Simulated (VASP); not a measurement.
# BAs (F-43m) in VASP: notebook

Runs on BAs. Level: PBE. Tasks: relaxation of cell and atoms, single point.

All numbers are computed with VASP 6.6.1; they aren't measurements. Logs are shortened: lines on timing, memory, paths and dates and some standing lists are left out, and cuts for length are marked.

## 1. The cell of the first run

The structure is cubic, space group F-43m (No. 216). The conventional cell has a = 4.809 Å, b = 4.809 Å, c = 4.809 Å, α = 90.00°, β = 90.00°, γ = 90.00°. Within 2.8 Å of B (site symmetry -43m) lie 4 As at 2.08 Å. As (site symmetry -43m) has 4 B at 2.08 Å within 2.8 Å.

## 2. Relaxation of cell and atoms, PBE

The input, INCAR:

```
SYSTEM = BAs
PREC = Accurate
ENCUT = 500
EDIFF = 1E-7
ISMEAR = 0
SIGMA = 0.01
LREAL = .False.
LASPH = .True.
NELM = 120
ALGO = Normal
ISIF = 3
LWAVE = .False.
LCHARG = .False.
GGA = PE
IBRION = 2
NSW = 80
EDIFFG = -0.001
GGA_COMPAT = .False.
NELMIN = 4
```

The input, KPOINTS:

```
Automatic mesh
0
Gamma
  12 12 12
  0 0 0
```

The input, POSCAR:

```
BAs
1.0
    0.0000000000      2.4045499483      2.4045499483
    2.4045499483      0.0000000000      2.4045499483
    2.4045499483      2.4045499483      0.0000000000
B As
1 1
Direct
    0.0000000000      0.0000000000      0.0000000000
    0.2500000000      0.2500000000      0.2500000000
```

Potentials or basis: VASP PAW PBE potentials, release 64 (B, As).

Launch:

```bash
cat potpaw_PBE.64/B/POTCAR potpaw_PBE.64/As/POTCAR > POTCAR
mpirun -np 1 vasp_std > vasp.out
```

OUTCAR:

```text
SYSTEM = BAs
   PREC = Accurate
   ENCUT = 500
   EDIFF = 1E-7
   ISMEAR = 0
   LREAL = .False.
   LASPH = .True.
   NELM = 120
   ISIF = 3
   GGA = PE
   IBRION = 2
   NSW = 80
   EDIFFG = -0.001
   NELMIN = 4

 ion  position               nearest neighbor table
   1  0.000  0.000  0.000-   2 2.08   2 2.08   2 2.08   2 2.08
   2  0.250  0.250  0.250-   1 2.08   1 2.08   1 2.08   1 2.08

  LATTYP: Found a face centered cubic cell.
 ALAT       =     4.8090998966

  Lattice vectors:

 A1 = (   0.0000000000,   2.4045499483,   2.4045499483)
 A2 = (   2.4045499483,   0.0000000000,   2.4045499483)
 A3 = (   2.4045499483,   2.4045499483,   0.0000000000)

Analysis of symmetry for initial positions (statically):
=====================================================================
 Subroutine PRICEL returns:
 Original cell was already a primitive cell.

 Routine SETGRP: Setting up the symmetry group for a
 face centered cubic supercell.

 Subroutine GETGRP returns: Found 24 space group operations
 (whereof 24 operations were pure point group operations)
 out of a pool of 48 trial point group operations.

The static configuration has the point symmetry T_d .

Analysis of symmetry for dynamics (positions and initial velocities):
=====================================================================
 Subroutine PRICEL returns:
 Original cell was already a primitive cell.

 Routine SETGRP: Setting up the symmetry group for a
 face centered cubic supercell.

 Subroutine GETGRP returns: Found 24 space group operations
 (whereof 24 operations were pure point group operations)
 out of a pool of 48 trial point group operations.

The dynamic configuration has the point symmetry T_d .

 Subroutine INISYM returns: Found 24 space group operations
 (whereof 24 operations are pure point group operations),
 and found     1 'primitive' translations

----------------------------------------------------------------------------------------

                                     Primitive cell

  volume of cell :      27.8055

  direct lattice vectors                    reciprocal lattice vectors
     0.000000000  2.404549948  2.404549948    -0.207939120  0.207939120  0.207939120
     2.404549948  0.000000000  2.404549948     0.207939120 -0.207939120  0.207939120
     2.404549948  2.404549948  0.000000000     0.207939120  0.207939120 -0.207939120

  length of vectors
     3.400547148  3.400547148  3.400547148     0.360161121  0.360161121  0.360161121

  position of ions in fractional coordinates (direct lattice)
     0.000000000  0.000000000  0.000000000
     0.250000000  0.250000000  0.250000000

  ion indices of the primitive-cell ions
   primitive index   ion index
                 1           1
                 2           2

----------------------------------------------------------------------------------------

 KPOINTS: Automatic mesh

Automatic generation of k-mesh.
 Grid dimensions read from file:
 generate k-points for:   12   12   12

 Generating k-lattice:

  Cartesian coordinates                     Fractional coordinates (reciprocal lattice)
    -0.017328260  0.017328260  0.017328260     0.083333333  0.000000000  0.000000000
     0.017328260 -0.017328260  0.017328260     0.000000000  0.083333333  0.000000000
     0.017328260  0.017328260 -0.017328260     0.000000000  0.000000000  0.083333333

  Length of vectors
     0.030013427  0.030013427  0.030013427

  Shift w.r.t. Gamma in fractional coordinates (k-lattice)
     0.000000000  0.000000000  0.000000000

 Subroutine IBZKPT returns following result:
 ===========================================

 Found     72 irreducible k-points:

 Following reciprocal coordinates:
            Coordinates               Weight
  0.000000  0.000000  0.000000      1.000000
  0.083333  0.000000  0.000000      8.000000
  0.166667  0.000000  0.000000      8.000000
  0.250000  0.000000  0.000000      8.000000
  0.333333  0.000000  0.000000      8.000000
  0.416667  0.000000  0.000000      8.000000
[... 16 lines left out ...]
  0.500000  0.166667  0.000000     24.000000
 -0.416667  0.166667  0.000000     24.000000
 [... further k-points ...]
   k-points           NKPTS =     72   k-points in BZ     NKDIM =     72   number of bands    NBANDS=      8
   number of dos      NEDOS =    301   number of ions     NIONS =      2
   total plane-waves  NPLWV =  21952
   dimension x,y,z NGX =    28 NGY =   28 NGZ =   28
   dimension x,y,z NGXF=    56 NGYF=   56 NGZF=   56
   ions per type =               1   1
   NGX,Y,Z   is equivalent  to a cutoff of  13.69, 13.69, 13.69 a.u.
   NGXF,Y,Z  is equivalent  to a cutoff of  27.38, 27.38, 27.38 a.u.
 SYSTEM =  BAs
   PREC   = accura    normal or accurate (medium, high low for compatibility)
   ISTART =      0    job   : 0-new  1-cont  2-samecut
   ICHARG =      2    charge: 1-file 2-atom 10-const
   ISPIN  =      1    spin polarized calculation?
   LNONCOLLINEAR =      F non collinear calculations
   LSORBIT =      F    spin-orbit coupling
   LASPH  =      T    aspherical Exc in radial PAW
   ENCUT  =  500.0 eV  36.75 Ry    6.06 a.u.   6.20  6.20  6.20*2*pi/ulx,y,z
   NELM   =    120;   NELMIN=  4; NELMDL= -5     # of ELM steps
   EDIFF  = 0.1E-06   stopping-criterion for ELM
   LREAL  =      F    real-space projection
   EDIFFG = -.1E-02   stopping-criterion for IOM
   NSW    =     80    number of steps for IOM
   IBRION =      2    ionic relax: 0-MD 1-quasi-New 2-CG
   NFREE  =      1    steps in history (QN), initial steepest desc. (CG)
   ISIF   =      3    stress and relaxation
   ISYM   =      2    0-nonsym 1-usesym 2-fastsym
   POTIM  = 0.5000    time-step for ionic-motion
   TEBEG  =    0.0;   TEEND  =   0.0 temperature during run
   PSTRESS=    0.0 pullay stress
   NELECT =       8.0000    total number of electrons
   NUPDOWN=      -1.0000    fix difference up-down
   EMIN   =  10.00;   EMAX   =-10.00  energy-range for DOS
   EFERMI =   0.00;   METHOD = LEGACY
   ISMEAR =     0;   SIGMA  =   0.01  broadening in eV -4-tet -1-fermi 0-gaus
   EFERMI_NEDOS =   21; number of points for ismear=-14 and -15
   IALGO  =     38    algorithm
   IMIX   =      4    mixing-type and parameters
     AMIX     =   0.40;   BMIX     =  1.00
     AMIX_MAG =   1.60;   BMIX_MAG =  1.00
  volume/ion in A,a.u.               =      13.90        93.82
  Fermi-wavevector in a.u.,A,eV,Ry     =   1.080756  2.042333 15.892064  1.168034
  Thomas-Fermi vector in A             =   2.216755
   LORBIT       =      0    0 simple, 1 ext, 2 COOP (PROOUT), +10 PAW based schemes
   GGA     = PE    functional components
   LHFCALC =     F    Hartree Fock is set to
   AEXX    =    0.0000 exact exchange contribution
   IVDW    =     0    specifies the selected vdW correction
   LEPSILON=     F    determine dielectric tensor
   LRPA    =     F    only Hartree local field effects (RPA)
 conjugate gradient relaxation of ions
 non-spin polarized calculation
 Gauss-broadening in eV      SIGMA  =   0.01
  energy-cutoff  :      500.00
  volume of cell :       27.81
 maximum number of plane-waves:       725
 NGX is ok and might be reduce to    28

--------------------------------------- Ionic step        1  -------------------------------------------

 number of electron       8.0000000 magnetization

 Free energy of the ion-electron system (eV)
  ---------------------------------------------------
  ext. energy  EPLUGINS =         0.00000000
  ---------------------------------------------------
  free energy    TOTEN  =       -11.41348366 eV

  energy without entropy =      -11.41348366  energy(sigma->0) =      -11.41348366

------------------------ aborting loop because EDIFF is reached ----------------------------------------

  FORCE on cell =-STRESS in cart. coord.  units (eV):
  Direction    XX          YY          ZZ          XY          YZ          ZX
  --------------------------------------------------------------------------------------
  -------------------------------------------------------------------------------------
  Total        0.1075526      0.1075526      0.1075526     -0.0000000     -0.0000000      0.0000000
  in kB        6.1972627      6.1972627      6.1972627     -0.0000000     -0.0000000      0.0000000
  external PRESSURE =       6.1972627 kB  Pullay stress =       0.0000000 kB
[... 93 lines left out ...]
  energy  without entropy=      -11.4137279645  energy(sigma->0) =      -11.41372796

--------------------------------------- Ionic step        4  -------------------------------------------

 number of electron       8.0000000 magnetization

 Free energy of the ion-electron system (eV)
  ---------------------------------------------------
  ext. energy  EPLUGINS =         0.00000000
  ---------------------------------------------------
  free energy    TOTEN  =       -11.41372789 eV

  energy without entropy =      -11.41372789  energy(sigma->0) =      -11.41372789

 E-fermi :   5.9576     XC(G=0): -10.4773

 val. band max:        5.8555782923   @ k =   0.0000   0.0000   0.0000
 cond. band min:       7.0648118587   @ k =   0.4167   0.4167   0.0000
 fundamental gap:      1.2092335664
 Fermi energy:         5.9576372607

 k-point     1 :       0.0000    0.0000    0.0000
  band No.  band energies     occupation
      1      -9.3220      2.00000
      2       5.8556      2.00000
      3       5.8556      2.00000
      4       5.8556      2.00000
      5       9.1015      0.00000
      6       9.1015      0.00000
      7       9.1015      0.00000
      8      10.2296      0.00000
[... 243 lines left out ...]
 k-point    24 :      -0.4167    0.1667    0.0000
  band No.  band energies     occupation
      1      -6.2494      2.00000
      2      -2.3800      2.00000
      3       1.9803      2.00000
      4       3.5709      2.00000
      5       9.0397      0.00000
      6      11.2929      0.00000
      7      11.8321      0.00000
      8      14.9364      0.00000

 [... further k-points ...]

------------------------ aborting loop because EDIFF is reached ----------------------------------------

  FORCE on cell =-STRESS in cart. coord.  units (eV):
  Direction    XX          YY          ZZ          XY          YZ          ZX
  --------------------------------------------------------------------------------------
  -------------------------------------------------------------------------------------
  Total       -0.0002712     -0.0002712     -0.0002712      0.0000000      0.0000000      0.0000000
  in kB       -0.0155525     -0.0155525     -0.0155525      0.0000000      0.0000000      0.0000000
  external PRESSURE =      -0.0155525 kB  Pullay stress =       0.0000000 kB
[... 17 lines left out ...]
  FREE ENERGIE OF THE ION-ELECTRON SYSTEM (eV)
  ---------------------------------------------------
  free  energy   TOTEN  =       -11.4137278884 eV

  energy  without entropy=      -11.4137278884  energy(sigma->0) =      -11.41372789

 reached required accuracy - stopping structural energy minimisation
```

Wall time 62 s (1 thread of Intel Xeon 8481C, shared host); peak memory 0.17 GiB.

What came out:

```yaml
Free_energy: -11.4137 eV
Relaxed_volume: 13.97 Å³/atom
Relaxed_cell: a = 3.406 Å, b = 3.406 Å, c = 3.406 Å, α = 60.00°, β = 60.00°, γ = 60.00°
Space_group_after_relaxing_to_0.1_Å: F-43m (No. 216)
Energy_gained_by_relaxing: 0.1 meV/atom
Ionic_steps: 4
Pressure_after_relaxing: 0.0 GPa
Band_gap_on_the_k_mesh: 1.21 eV (least direct gap 3.25 eV)
```

Step by step:
```csv
step,energy change (eV),largest force (eV/Å),pressure (GPa),volume (Å³)
1,0.0000,0.0000,0.62,27.81
2,-0.0001,0.0000,-0.41,28.02
3,-0.0002,0.0000,0.01,27.93
4,-0.0002,0.0000,0.00,27.94
```

Final structure:
```
CELL_PARAMETERS angstrom
0.00000 2.40830 2.40830
2.40830 0.00000 2.40830
2.40830 2.40830 0.00000
ATOMIC_POSITIONS crystal
B 0.00000 0.00000 0.00000
As 0.25000 0.25000 0.25000
```

Levels at points of the mesh, in eV from the valence-band top:
| k point | band 2 | band 3 | band 4 | band 5 | band 6 | band 7 |
| --- | --- | --- | --- | --- | --- | --- |
| (0.00, 0.00, 0.00) | 0.00 | 0.00 | 0.00 | 3.25 | 3.25 | 3.25 |
| (0.50, 0.00, 0.00) | -8.61 | -1.78 | -1.78 | 2.55 | 4.75 | 4.75 |
| (0.50, 0.50, 0.00) | -8.39 | -3.98 | -3.98 | 1.46 | 1.46 | 11.13 |

A k mesh can miss the band edges. Zero-point motion and thermal expansion aren't in these numbers.

## 3. Single point, PBE (13.62 Å³/atom)

This run uses another cell than the first one, of 13.62 Å³/atom.

The input, INCAR:

```
SYSTEM = BAs
PREC = Accurate ; ENCUT = 500
EDIFF = 1E-6 ; ISMEAR = 0
SIGMA = 0.01 ; LREAL = .FALSE.
LASPH = .TRUE. ; NELM = 120
ALGO = Normal ; ISIF = 2
LWAVE = .FALSE. ; LCHARG = .TRUE.
GGA = PE ; LELF = .TRUE.
LVHAR = .TRUE. ; NBANDS = 11
GGA_COMPAT = .FALSE.
```

The input, KPOINTS:

```
Automatic mesh
0
G
  10 10 10
  0 0 0
```

The input, POSCAR:

```
BAs
1.0
    0.0000000000      2.3884115430      2.3884115430
    2.3884115430      0.0000000000      2.3884115430
    2.3884115430      2.3884115430      0.0000000000
B As
1 1
Direct
    0.0000000000      0.0000000000      0.0000000000
    0.2500000000      0.2500000000      0.2500000000
```

Potentials or basis: VASP PAW PBE potentials, release 64 (B, As).

Launch:

```bash
cat potpaw_PBE.64/B/POTCAR potpaw_PBE.64/As/POTCAR > POTCAR
mpirun -np 1 vasp_std > vasp.out
```

OUTCAR:

```text
SYSTEM = BAs
   PREC = Accurate
   ENCUT = 500
   EDIFF = 1E-6
   ISMEAR = 0
   LREAL = .FALSE.
   LASPH = .TRUE.
   NELM = 120
   ISIF = 2
   GGA = PE

 ion  position               nearest neighbor table
   1  0.000  0.000  0.000-   2 2.07   2 2.07   2 2.07   2 2.07
   2  0.250  0.250  0.250-   1 2.07   1 2.07   1 2.07   1 2.07

  LATTYP: Found a face centered cubic cell.
 ALAT       =     4.7768230860

  Lattice vectors:

 A1 = (   0.0000000000,   2.3884115430,   2.3884115430)
 A2 = (   2.3884115430,   0.0000000000,   2.3884115430)
 A3 = (   2.3884115430,   2.3884115430,   0.0000000000)

Analysis of symmetry for initial positions (statically):
=====================================================================
 Subroutine PRICEL returns:
 Original cell was already a primitive cell.

 Routine SETGRP: Setting up the symmetry group for a
 face centered cubic supercell.

 Subroutine GETGRP returns: Found 24 space group operations
 (whereof 24 operations were pure point group operations)
 out of a pool of 48 trial point group operations.

The static configuration has the point symmetry T_d .

Analysis of symmetry for dynamics (positions and initial velocities):
[... 172 lines left out ...]
      4       6.1276      2.00000
      5       9.4042      0.00000
      6       9.4042      0.00000
      7       9.4042      0.00000
      8      10.8158      0.00000
      9      15.7108      0.00000
     10      19.0785      0.00000
     11      19.0785      0.00000
[... 309 lines left out ...]
 k-point    24 :       0.4000    0.3000    0.0000
  band No.  band energies     occupation
      1      -6.6302      2.00000
      2      -0.3304      2.00000
      3       2.1507      2.00000
      4       2.6410      2.00000
      5       7.8237      0.00000
      6       9.5234      0.00000
      7      14.9641      0.00000
      8      15.1968      0.00000
      9      18.1819      0.00000
     10      21.9460      0.00000
     11      21.9999      0.00000

 [... further k-points ...]

------------------------ aborting loop because EDIFF is reached ----------------------------------------

  FORCE on cell =-STRESS in cart. coord.  units (eV):
  Direction    XX          YY          ZZ          XY          YZ          ZX
  --------------------------------------------------------------------------------------
  -------------------------------------------------------------------------------------
  Total        0.5859436      0.5859436      0.5859436     -0.0000000      0.0000000      0.0000000
  in kB       34.4515597     34.4515597     34.4515597     -0.0000000      0.0000000      0.0000000
  external PRESSURE =      34.4515597 kB  Pullay stress =       0.0000000 kB

 VOLUME and BASIS-vectors are now :
 -----------------------------------------------------------------------------
  energy-cutoff  :      500.00
  volume of cell :       27.25
      direct lattice vectors                 reciprocal lattice vectors
     0.000000000  2.388411543  2.388411543    -0.209344157  0.209344157  0.209344157
     2.388411543  0.000000000  2.388411543     0.209344157 -0.209344157  0.209344157
     2.388411543  2.388411543  0.000000000     0.209344157  0.209344157 -0.209344157

 POSITION                                       TOTAL-FORCE (eV/Angst)
 -----------------------------------------------------------------------------------
      0.00000      0.00000      0.00000         0.000000     -0.000000     -0.000000
      1.19421      1.19421      1.19421        -0.000000      0.000000      0.000000
 -----------------------------------------------------------------------------------
    total drift:                               -0.000000     -0.000000     -0.000000

  FREE ENERGIE OF THE ION-ELECTRON SYSTEM (eV)
  ---------------------------------------------------
  free  energy   TOTEN  =       -11.4060653762 eV

  energy  without entropy=      -11.4060653762  energy(sigma->0) =      -11.40606538
```

stdout:

```text
POSCAR found type information on POSCAR B As
 POSCAR found :  2 types and       2 ions
 scaLAPACK will be used
 LDA part: xc-table for (Slater+PW92), standard interpolation
 POSCAR, INCAR and KPOINTS ok, starting setup
 FFT: planning ... GRIDC
 FFT: planning ... GRID_SOFT
 FFT: planning ... GRID
 WAVECAR not read
 entering main loop
```

Wall time 33 s (1 thread of Intel Xeon (Emerald Rapids), shared host); peak memory 0.16 GiB.

Results:

```yaml
Free_energy: -11.4061 eV
Pressure: 3.4 GPa
Band_gap_on_the_k_mesh: 1.18 eV (least direct gap 3.28 eV)
```

Caveat: the cell stands under pressure. A k mesh can miss the band edges.
